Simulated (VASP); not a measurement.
Here is a VASP 6.6.1 calculation.

The input INCAR:

```
SYSTEM = HfO2
PREC = Accurate ; ENCUT = 600
EDIFF = 1E-7 ; ISMEAR = 0
SIGMA = 0.02 ; LREAL = .False.
LASPH = .True. ; NELM = 120
ALGO = Normal ; ISIF = 3
LWAVE = .False. ; LCHARG = .False.
GGA = PE ; IBRION = 2
NSW = 100 ; EDIFFG = -0.002
GGA_COMPAT = .False. ; NELMIN = 4
```

Contents of KPOINTS:

```
regular mesh
0
Gamma
  8 8 8
  0 0 0
```

POSCAR

```
HfO2
1.0
    0.0000000000      2.5482641015      2.5482641015
    2.5482641015      0.0000000000      2.5482641015
    2.5482641015      2.5482641015      0.0000000000
Hf O
1 2
Direct
    0.0000000000      0.0000000000      0.0000000000
    0.2500000000      0.2500000000      0.2500000000
    0.7500000000      0.7500000000      0.7500000000
```

Potentials or basis: VASP PAW PBE potentials, release 64 (Hf_pv, O).

Launch:

```sh
$ cat potpaw_PBE.64/Hf_pv/POTCAR potpaw_PBE.64/O/POTCAR > POTCAR
$ mpirun -np 1 vasp_std > vasp.out
```

**Question.** Predict the space group after relaxing (to 0.1 Å).

**Answer.** Fm-3m (No. 225).

**Question.** Estimate the relaxed volume.

**Answer.** 10.87 Å³/atom.

Step by step:
| step | energy change (eV) | largest force (eV/Å) | pressure (GPa) | volume (Å³) |
| --- | --- | --- | --- | --- |
| 1 | 0.0000 | 0.0000 | -3.72 | 33.10 |
| 2 | 0.0067 | 0.0000 | 5.83 | 31.88 |
| 3 | -0.0059 | 0.0000 | -0.02 | 32.60 |

Time and hardware: the PBE cell relaxation behind this (3 atoms in its input) took 55 s on one MPI rank of Intel Xeon 8481C. The host was shared, so the time is rough.
